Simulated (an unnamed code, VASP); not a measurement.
**One calculation of Lu3Au, two programs**

The input INCAR:

```
PREC = Accurate ; ENCUT = 600
EDIFF = 1E-7 ; ISMEAR = 0
SIGMA = 0.1 ; LREAL = False
LASPH = True ; NELM = 120
ALGO = Normal ; ISIF = 3
LWAVE = False ; LCHARG = False
GGA = PE ; IBRION = 2
NSW = 100 ; EDIFFG = -0.01
GGA_COMPAT = False ; NELMIN = 4
```

KPOINTS

```
Automatic mesh
0
Gamma
  12 12 12
```

The input POSCAR:

```
Lu3Au
1.0
   -3.0217430274      3.0217430274      3.0217430274
    3.0217430274     -3.0217430274      3.0217430274
    3.0217430274      3.0217430274     -3.0217430274
Lu Au
3 1
Direct
    0.0000000000      0.5000000000      0.5000000000
    0.5000000000      0.0000000000      0.5000000000
    0.5000000000      0.5000000000      0.0000000000
    0.0000000000      0.0000000000      0.0000000000
```

Input for the unnamed code:

```yaml
crystal:
  lattice:
    - [-3.0217430274, 3.0217430274, 3.0217430274]
    - [3.0217430274, -3.0217430274, 3.0217430274]
    - [3.0217430274, 3.0217430274, -3.0217430274]
  atoms:
    - { symbol: Lu, position: [0.0, 0.5, 0.5] }
    - { symbol: Lu, position: [0.5, 0.0, 0.5] }
    - { symbol: Lu, position: [0.5, 0.5, 0.0] }
    - { symbol: Au, position: [0.0, 0.0, 0.0] }
basis:
  ecutwfc: 420
kpoints:
  mp_grid: { grid: [12, 12, 12] }
hamiltonian:
  xc: pbe
scf:
  occupations: { method: gaussian, width: 0.1 }
output:
  forces: true
  stress: true
  eigenvalues: true
relax:
  adjacent_minimum: "off"
  f_tol: 0.01
  max_steps: 80
  cell: { stress_tol: 0.05 }
```

Alike in both runs: task relaxation of cell and atoms; functional PBE; k mesh 12 × 12 × 12; occupations gaussian, width 0.1 eV; no spin polarisation.

|  | VASP | unnamed code |
| --- | --- | --- |
| version | VASP 6.6.1 | unnamed code |
| potentials or method | VASP PAW PBE potentials, release 64 (Lu, Au) | scalar-relativistic, plane waves, PAW |
| plane-wave cutoff (eV) | 600 | 420 |
| valence electrons in the cell | 86 | 94 |

```csv
,VASP,unnamed code,unnamed code less VASP
"gap on the k mesh at the Fermi level, each at its own relaxed structure (eV)",none,none,-
relaxed volume (Å³/atom),27.82,27.69,-0.133
relaxed length of the cell vector where the two differ most in proportion (Å),5.248,5.240,-0.0084
```

A gap of «none» marks a metal or a gap that the smearing closes. VASP's potentials hold 86 valence electrons a cell and the unnamed code's 94, so a difference there can come from the potentials and not from the codes.

Neither program's run includes spin-orbit coupling.

Run times:

|  | unnamed code | VASP |
| --- | --- | --- |
| wall time | 76 s | not given |
| run on | 1 thread | 1 core |
| processor | Intel Xeon Platinum 8488C (Sapphire Rapids) | virtual AMD Turin |
| launch command | `dft run input.yaml --threads 1 --pin off --max-ram 2048MiB --backend cpu --events-out ev --progress --plain --runs-dir out` | `mpirun -np 1 vasp_std > vasp.out` |

Each run was timed once on a host shared with other jobs, which can slow it. The unnamed code's time covers its whole relaxation, of 4 steps. The unnamed code was a development build. These times show the scale of the cost.
